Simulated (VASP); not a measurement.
## Sc3BP4: single point with PBE

Sc3BP4:

```
Sc B P
1.0
     3.66804    2.11774    3.03814
    -3.66804    2.11774    3.03814
     0.00000   -4.23549    3.03814
Sc B P
3 1 4
Direct
  0.00000 0.00000 0.50000
  0.50000 0.00000 0.00000
  0.00000 0.50000 0.00000
  0.50000 0.50000 0.50000
  0.50000 0.50000 0.00000
  0.00000 0.50000 0.50000
  0.50000 0.00000 0.50000
  0.00000 0.00000 0.00000
```

The cell was generated, and may not be a known phase.

* Program: VASP 6.6.1
* Task: single point
* Functional: PBE
* Potentials or basis: VASP PAW PBE potentials, release 64 (Sc_sv, B, P)
* Cutoff: 500 eV
* k mesh: 3 × 3 × 3
* Occupations: gaussian, width 0.2 eV
* Spin: no spin polarisation

```json
{
  "Pressure": "0.3 GPa",
  "Band gap on the k mesh": "zero (bands 28 and 29 overlap by 0.15 eV)"
}
```

Stress tensor (GPa, compression positive):
```
 0.42  0.00  0.00
 0.00  0.42  0.00
 0.00  0.00 -0.06
```

Levels at points of the mesh, in eV from the Fermi level:
```tsv
k point	band 25	band 26	band 27	band 28	band 29	band 30	band 31	band 32
(0.00, 0.00, 0.00)	-0.55	-0.48	-0.08	-0.06	-0.06	0.94	1.08	1.08
```

Wall time 53 s on 1 thread of Intel(R) Xeon(R) Processor (Emerald Rapids), on a shared host, peak memory 0.24 GiB.

Caveat: the k points lie up to 0.40 Å⁻¹ apart; semilocal functionals underestimate gaps, and a narrow one can read as zero.
